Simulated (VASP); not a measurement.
# Cu (Fm-3m) in VASP: notebook

The runs below take Cu through relaxation of cell and atoms, single point, with PBE.

Everything below comes from runs of VASP 6.6.1. Logs are shortened: lines on timing, memory, paths and dates and some standing lists are left out, and cuts for length are marked.

**1. The cell of the first run**

It takes space group Fm-3m (No. 225, cubic). The conventional cell has a = 3.627 Å, b = 3.627 Å, c = 3.627 Å, α = 90.00°, β = 90.00°, γ = 90.00°. Within 3.4 Å of Cu (site symmetry m-3m) lie 12 Cu at 2.56 Å.

**2. Relaxation of cell and atoms, PBE**

INCAR

```
SYSTEM = Cu
ALGO = Normal
EDIFF = 1E-7
EDIFFG = -0.002
ENCUT = 600
GGA = PE
GGA_COMPAT = .FALSE.
IBRION = 2
ISIF = 3
ISMEAR = 0
LASPH = .TRUE.
LCHARG = .FALSE.
LREAL = .FALSE.
LWAVE = .FALSE.
NELM = 120
NELMIN = 4
NSW = 100
PREC = Accurate
SIGMA = 0.1
```

KPOINTS

```
k-points
0
G
  20 20 20
  0 0 0
```

POSCAR

```
Cu
1.0
    0.0000000000      1.8135739188      1.8135739188
    1.8135739188      0.0000000000      1.8135739188
    1.8135739188      1.8135739188      0.0000000000
Cu
1
Direct
    0.0000000000      0.0000000000      0.0000000000
```

Potentials or basis: VASP PAW PBE potentials, release 64 (Cu).

On the command line:

```bash
cat potpaw_PBE.64/Cu/POTCAR > POTCAR
mpirun -np 1 vasp_std > vasp.out
```

OUTCAR:

```text
SYSTEM = Cu
   EDIFF = 1E-7
   EDIFFG = -0.002
   ENCUT = 600
   GGA = PE
   IBRION = 2
   ISIF = 3
   ISMEAR = 0
   LASPH = .TRUE.
   LREAL = .FALSE.
   NELM = 120
   NELMIN = 4
   NSW = 100
   PREC = Accurate

 ion  position               nearest neighbor table
   1  0.000  0.000  0.000-

  LATTYP: Found a face centered cubic cell.
 ALAT       =     3.6271478376

  Lattice vectors:

 A1 = (   0.0000000000,   1.8135739188,   1.8135739188)
 A2 = (   1.8135739188,   0.0000000000,   1.8135739188)
 A3 = (   1.8135739188,   1.8135739188,   0.0000000000)

Analysis of symmetry for initial positions (statically):
=====================================================================
 Subroutine PRICEL returns:
 Original cell was already a primitive cell.

 Routine SETGRP: Setting up the symmetry group for a
 face centered cubic supercell.

 Subroutine GETGRP returns: Found 48 space group operations
 (whereof 48 operations were pure point group operations)
 out of a pool of 48 trial point group operations.

The static configuration has the point symmetry O_h .

Analysis of symmetry for dynamics (positions and initial velocities):
=====================================================================
 Subroutine PRICEL returns:
 Original cell was already a primitive cell.

 Routine SETGRP: Setting up the symmetry group for a
 face centered cubic supercell.

 Subroutine GETGRP returns: Found 48 space group operations
 (whereof 48 operations were pure point group operations)
 out of a pool of 48 trial point group operations.

The dynamic configuration has the point symmetry O_h .

 Subroutine INISYM returns: Found 48 space group operations
 (whereof 48 operations are pure point group operations),
 and found     1 'primitive' translations

----------------------------------------------------------------------------------------

                                     Primitive cell

  volume of cell :      11.9299

  direct lattice vectors                    reciprocal lattice vectors
     0.000000000  1.813573919  1.813573919    -0.275698716  0.275698716  0.275698716
     1.813573919  0.000000000  1.813573919     0.275698716 -0.275698716  0.275698716
     1.813573919  1.813573919  0.000000000     0.275698716  0.275698716 -0.275698716

  length of vectors
     2.564780832  2.564780832  2.564780832     0.477524183  0.477524183  0.477524183

  position of ions in fractional coordinates (direct lattice)
     0.000000000  0.000000000  0.000000000

  ion indices of the primitive-cell ions
   primitive index   ion index
                 1           1

----------------------------------------------------------------------------------------

 KPOINTS: k-points

Automatic generation of k-mesh.
 Grid dimensions read from file:
 generate k-points for:   20   20   20

 Generating k-lattice:

  Cartesian coordinates                     Fractional coordinates (reciprocal lattice)
    -0.013784936  0.013784936  0.013784936     0.050000000  0.000000000  0.000000000
     0.013784936 -0.013784936  0.013784936     0.000000000  0.050000000  0.000000000
     0.013784936  0.013784936 -0.013784936     0.000000000  0.000000000  0.050000000

  Length of vectors
     0.023876209  0.023876209  0.023876209

  Shift w.r.t. Gamma in fractional coordinates (k-lattice)
     0.000000000  0.000000000  0.000000000

 Subroutine IBZKPT returns following result:
 ===========================================

 Found    256 irreducible k-points:

 Following reciprocal coordinates:
            Coordinates               Weight
  0.000000  0.000000  0.000000      1.000000
  0.050000  0.000000  0.000000      8.000000
  0.100000  0.000000  0.000000      8.000000
  0.150000  0.000000  0.000000      8.000000
  0.200000  0.000000  0.000000      8.000000
  0.250000  0.000000  0.000000      8.000000
[... 16 lines left out ...]
 -0.400000  0.050000  0.000000     24.000000
 -0.350000  0.050000  0.000000     24.000000
 [... further k-points ...]
   k-points           NKPTS =    256   k-points in BZ     NKDIM =    256   number of bands    NBANDS=      9
   number of dos      NEDOS =    301   number of ions     NIONS =      1
   total plane-waves  NPLWV =   8000
   dimension x,y,z NGX =    20 NGY =   20 NGZ =   20
   dimension x,y,z NGXF=    40 NGYF=   40 NGZF=   40
   ions per type =               1
   NGX,Y,Z   is equivalent  to a cutoff of  12.96, 12.96, 12.96 a.u.
   NGXF,Y,Z  is equivalent  to a cutoff of  25.93, 25.93, 25.93 a.u.
 SYSTEM =  Cu
   PREC   = accura    normal or accurate (medium, high low for compatibility)
   ISTART =      0    job   : 0-new  1-cont  2-samecut
   ICHARG =      2    charge: 1-file 2-atom 10-const
   ISPIN  =      1    spin polarized calculation?
   LNONCOLLINEAR =      F non collinear calculations
   LSORBIT =      F    spin-orbit coupling
   LASPH  =      T    aspherical Exc in radial PAW
   ENCUT  =  600.0 eV  44.10 Ry    6.64 a.u.   5.12  5.12  5.12*2*pi/ulx,y,z
   NELM   =    120;   NELMIN=  4; NELMDL= -5     # of ELM steps
   EDIFF  = 0.1E-06   stopping-criterion for ELM
   LREAL  =      F    real-space projection
   EDIFFG = -.2E-02   stopping-criterion for IOM
   NSW    =    100    number of steps for IOM
   IBRION =      2    ionic relax: 0-MD 1-quasi-New 2-CG
   NFREE  =      1    steps in history (QN), initial steepest desc. (CG)
   ISIF   =      3    stress and relaxation
   ISYM   =      2    0-nonsym 1-usesym 2-fastsym
   POTIM  = 0.5000    time-step for ionic-motion
   TEBEG  =    0.0;   TEEND  =   0.0 temperature during run
   PSTRESS=    0.0 pullay stress
   NELECT =      11.0000    total number of electrons
   NUPDOWN=      -1.0000    fix difference up-down
   EMIN   =  10.00;   EMAX   =-10.00  energy-range for DOS
   EFERMI =   0.00;   METHOD = LEGACY
   ISMEAR =     0;   SIGMA  =   0.10  broadening in eV -4-tet -1-fermi 0-gaus
   EFERMI_NEDOS =   21; number of points for ismear=-14 and -15
   IALGO  =     38    algorithm
   IMIX   =      4    mixing-type and parameters
     AMIX     =   0.40;   BMIX     =  1.00
     AMIX_MAG =   1.60;   BMIX_MAG =  1.00
  volume/ion in A,a.u.               =      11.93        80.51
  Fermi-wavevector in a.u.,A,eV,Ry     =   1.593409  3.011105 34.544521  2.538951
  Thomas-Fermi vector in A             =   2.691643
   LORBIT       =      0    0 simple, 1 ext, 2 COOP (PROOUT), +10 PAW based schemes
   GGA     = PE    functional components
   LHFCALC =     F    Hartree Fock is set to
   AEXX    =    0.0000 exact exchange contribution
   IVDW    =     0    specifies the selected vdW correction
   LEPSILON=     F    determine dielectric tensor
   LRPA    =     F    only Hartree local field effects (RPA)
 conjugate gradient relaxation of ions
 non-spin polarized calculation
 Gauss-broadening in eV      SIGMA  =   0.10
  energy-cutoff  :      600.00
  volume of cell :       11.93
 maximum number of plane-waves:       415
   NGX = 11   NGY = 11   NGZ = 11

--------------------------------------- Ionic step        1  -------------------------------------------

 number of electron      10.9999998 magnetization

 Free energy of the ion-electron system (eV)
  ---------------------------------------------------
  ext. energy  EPLUGINS =         0.00000000
  ---------------------------------------------------
  free energy    TOTEN  =        -3.72930042 eV

  energy without entropy =       -3.72797026  energy(sigma->0) =       -3.72863534

------------------------ aborting loop because EDIFF is reached ----------------------------------------

  FORCE on cell =-STRESS in cart. coord.  units (eV):
  Direction    XX          YY          ZZ          XY          YZ          ZX
  --------------------------------------------------------------------------------------
  -------------------------------------------------------------------------------------
  Total        0.0671428      0.0671428      0.0671428      0.0000000     -0.0000000      0.0000000
  in kB        9.0172539      9.0172539      9.0172539      0.0000000     -0.0000000      0.0000000
  external PRESSURE =       9.0172539 kB  Pullay stress =       0.0000000 kB

 VOLUME and BASIS-vectors are now :
 -----------------------------------------------------------------------------
  energy-cutoff  :      600.00
  volume of cell :       11.93
      direct lattice vectors                 reciprocal lattice vectors
     0.000000000  1.813573919  1.813573919    -0.275698716  0.275698716  0.275698716
     1.813573919  0.000000000  1.813573919     0.275698716 -0.275698716  0.275698716
     1.813573919  1.813573919  0.000000000     0.275698716  0.275698716 -0.275698716
[... 36 lines left out ...]
 POSITION                                       TOTAL-FORCE (eV/Angst)
 -----------------------------------------------------------------------------------
      1.81945      3.63890      1.81945         0.000000      0.000000      0.000000
 -----------------------------------------------------------------------------------
    total drift:                                0.000000      0.000000     -0.000000

  FREE ENERGIE OF THE ION-ELECTRON SYSTEM (eV)
  ---------------------------------------------------
  free  energy   TOTEN  =        -3.7294533100 eV

  energy  without entropy=       -3.7281083412  energy(sigma->0) =       -3.72878083

--------------------------------------- Ionic step        3  -------------------------------------------

 number of electron      10.9999996 magnetization

 Free energy of the ion-electron system (eV)
  ---------------------------------------------------
  ext. energy  EPLUGINS =         0.00000000
  ---------------------------------------------------
  free energy    TOTEN  =        -3.72951009 eV

  energy without entropy =       -3.72817017  energy(sigma->0) =       -3.72884013

 E-fermi :   7.3576     XC(G=0): -12.6308

 val. band max:        7.3371328309   @ k =   0.5000   0.2500   0.1000
 cond. band min:       7.4024924673   @ k =   0.5000   0.3500   0.1500
 fundamental gap:      0.0653596364
 Fermi energy:         7.3576249267

 k-point     1 :       0.0000    0.0000    0.0000
  band No.  band energies     occupation
      1      -1.8430      2.00000
      2       4.4085      2.00000
      3       4.4085      2.00000
      4       4.4085      2.00000
      5       5.2098      2.00000
      6       5.2098      2.00000
      7      29.8463      0.00000
      8      32.3641      0.00000
      9      32.3641      0.00000

 k-point     2 :       0.0500    0.0000    0.0000
  band No.  band energies     occupation
      1      -1.7529      2.00000
      2       4.3895      2.00000
      3       4.4255      2.00000
      4       4.4255      2.00000
      5       5.2030      2.00000
      6       5.2030      2.00000
      7      29.3342      0.00000
      8      31.1606      0.00000
      9      32.0592      0.00000
[... 253 lines left out ...]
 k-point    24 :      -0.3500    0.0500    0.0000
  band No.  band energies     occupation
      1       1.9376      2.00000
      2       4.4345      2.00000
      3       4.4732      2.00000
      4       4.6101      2.00000
      5       5.5179      2.00000
      6       5.7952      2.00000
      7      14.5691      0.00000
      8      26.9888      0.00000
      9      29.3887      0.00000

 [... further k-points ...]

------------------------ aborting loop because EDIFF is reached ----------------------------------------

  FORCE on cell =-STRESS in cart. coord.  units (eV):
  Direction    XX          YY          ZZ          XY          YZ          ZX
  --------------------------------------------------------------------------------------
  -------------------------------------------------------------------------------------
  Total        0.0017430      0.0017430      0.0017430     -0.0000000      0.0000000      0.0000000
  in kB        0.2326086      0.2326086      0.2326086     -0.0000000      0.0000000      0.0000000
  external PRESSURE =       0.2326086 kB  Pullay stress =       0.0000000 kB

 VOLUME and BASIS-vectors are now :
 -----------------------------------------------------------------------------
  energy-cutoff  :      600.00
  volume of cell :       12.01
      direct lattice vectors                 reciprocal lattice vectors
     0.000000000  1.817405794  1.817405794    -0.275117424  0.275117424  0.275117424
     1.817405794  0.000000000  1.817405794     0.275117424 -0.275117424  0.275117424
     1.817405794  1.817405794  0.000000000     0.275117424  0.275117424 -0.275117424

 POSITION                                       TOTAL-FORCE (eV/Angst)
 -----------------------------------------------------------------------------------
      0.00000      0.00000      0.00000         0.000000      0.000000      0.000000
 -----------------------------------------------------------------------------------
    total drift:                                0.000000      0.000000      0.000000

  FREE ENERGIE OF THE ION-ELECTRON SYSTEM (eV)
  ---------------------------------------------------
  free  energy   TOTEN  =        -3.7295100940 eV

  energy  without entropy=       -3.7281701666  energy(sigma->0) =       -3.72884013

 reached required accuracy - stopping structural energy minimisation
```

Run time: 52 s. Hardware: 1 thread of Intel Xeon 8481C, shared host; peak memory 0.16 GiB.

Results:

```
Free energy                           : -3.7295 eV
Relaxed volume                        : 12.01 Å³/atom
Relaxed cell                          : a = 2.570 Å, b = 2.570 Å, c = 2.570 Å, α = 60.00°, β = 60.00°, γ = 60.00°
Space group after relaxing (to 0.1 Å) : Fm-3m (No. 225)
Energy gained by relaxing             : 0.2 meV/atom
Ionic steps                           : 3
Pressure after relaxing               : 0.0 GPa
Band gap on the k mesh                : zero (an odd number of electrons rules out a gap without spin polarisation)
```

Step by step:
```tsv
step	energy change (eV)	largest force (eV/Å)	pressure (GPa)	volume (Å³)
1	0.0000	0.0000	0.90	11.93
2	-0.0002	0.0000	-0.44	12.05
3	-0.0002	0.0000	0.02	12.01
```

Final structure:
```
Cu
1.0
     0.00000    1.81741    1.81741
     1.81741    0.00000    1.81741
     1.81741    1.81741    0.00000
Cu
1
Direct
  0.00000 0.00000 0.00000
```

Levels at points of the mesh, in eV from the Fermi level:
```tsv
k point	band 4	band 5	band 6	band 7	band 8	band 9
(0.00, 0.00, 0.00)	-2.95	-2.15	-2.15	22.49	25.01	25.01
(0.50, 0.00, 0.00)	-1.59	-1.59	-0.93	3.70	20.99	21.84
(0.50, 0.50, 0.00)	-1.45	-1.45	1.54	7.03	12.98	12.98
```

**3. Single point, PBE**

INCAR

```
PREC     = Accurate       # precision mode
ENCUT    = 600            # plane-wave cutoff, eV
EDIFF    = 1E-6           # SCF threshold, eV
ISMEAR   = 0              # smearing method
SIGMA    = 0.1            # smearing width, eV
LREAL    = F              # projectors in reciprocal space
LASPH    = T              # aspherical terms in the spheres
NELM     = 120            # most SCF steps
ALGO     = Normal         # electronic algorithm
ISIF     = 2              # what is computed and relaxed
LWAVE    = F              # write WAVECAR
LCHARG   = F              # write CHGCAR
GGA      = PE             # functional
NBANDS   = 12             # bands
GGA_COMPAT= F
```

KPOINTS

```
Automatic mesh
0
Gamma
  20 20 20
```

POSCAR

```
Cu
1.0
    0.0000000000      1.8144667884      1.8144667884
    1.8144667884      0.0000000000      1.8144667884
    1.8144667884      1.8144667884      0.0000000000
Cu
1
Direct
    0.0000000000      0.0000000000      0.0000000000
```

Potentials or basis: VASP PAW PBE potentials, release 64 (Cu).

On the command line:

```bash
cat potpaw_PBE.64/Cu/POTCAR > POTCAR
mpirun -np 1 vasp_std > vasp.out
```

Run time: 34 s. Hardware: 1 thread of Intel Xeon 8481C, shared host; peak memory 0.17 GiB.

Results (log left out):

| Item | Value |
| --- | --- |
| Free energy | -3.7294 eV |
| Pressure | 0.7 GPa |
| Band gap on the k mesh | zero (an odd number of electrons rules out a gap without spin polarisation) |

Levels at points of the mesh, in eV from the Fermi level:
| k point | band 3 | band 4 | band 5 | band 6 | band 7 | band 8 | band 9 | band 10 |
| --- | --- | --- | --- | --- | --- | --- | --- | --- |
| (0.00, 0.00, 0.00) | -2.96 | -2.96 | -2.16 | -2.16 | 22.53 | 25.08 | 25.08 | 25.08 |
| (0.50, 0.00, 0.00) | -3.00 | -1.60 | -1.60 | -0.94 | 3.73 | 21.03 | 21.92 | 21.92 |
| (0.50, 0.50, 0.00) | -1.62 | -1.46 | -1.46 | 1.53 | 7.06 | 13.02 | 13.02 | 17.48 |

The gap in the log of VASP goes by the Fermi energy; the results here count the filled bands.